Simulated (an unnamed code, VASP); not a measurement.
One calculation of LiTc12, two programs

```xyz
13
Lattice="5.4800 0.0000 0.0000 -4.1100 7.1187 0.0000 0.0000 0.0000 4.3950" Properties=species:S:1:pos:R:3 pbc="T T T"
Tc   -0.0944   -0.0766   -0.1481
Tc   -0.0932    1.6404    2.3501
Tc   -1.3632    2.3717    0.0459
Tc   -1.3501    3.9769    2.2461
Tc   -2.7121    4.7626    0.0025
Tc   -2.7448    6.1735    2.2892
Tc    2.8409   -0.0637   -0.1622
Tc    2.8422    1.6543    2.3370
Tc    1.3824    2.5222   -0.1009
Tc    1.3496    3.9333    2.1863
Tc   -0.0124    4.7190   -0.0569
Tc    0.0008    6.3239    2.1426
Li    1.3747    0.7884    1.0943
```

Alike in both runs: functional PBE; k mesh 4 × 3 × 4; occupations gaussian, width 0.05 eV; no spin polarisation.

The unnamed code relaxed the structure, and its values are those at the end. VASP's run is a single point on that final structure, the one shown.

|  | VASP | unnamed code |
| --- | --- | --- |
| version | VASP 6.6.1 | unnamed code |
| potentials or method | VASP PAW PBE potentials, release 64 (Tc_pv, Li_sv) | scalar-relativistic, plane waves, PAW |
| plane-wave cutoff (eV) | 650 | 600 |
| valence electrons in the cell | 159 | 183 |

```csv
,VASP,unnamed code,unnamed code less VASP
rms of the force components (eV/Å),0.020,0.003,-0.0167
```

VASP's potentials hold 159 valence electrons a cell and the unnamed code's 183, so a difference there can come from the potentials and not from the codes.

Run times:

- unnamed code: 28 s of wall time on 4 threads of an AMD EPYC 9R45 (Zen 5), started by `dft run input.yaml --threads 4 --pin off --max-ram 10240MiB --backend cpu --events-out ev --progress --plain --runs-dir out`.

Each run was timed once on a shared host, so it is rough. The unnamed code's time covers its whole relaxation, of 6 steps. The unnamed code was a development build. These times show the scale of the cost.
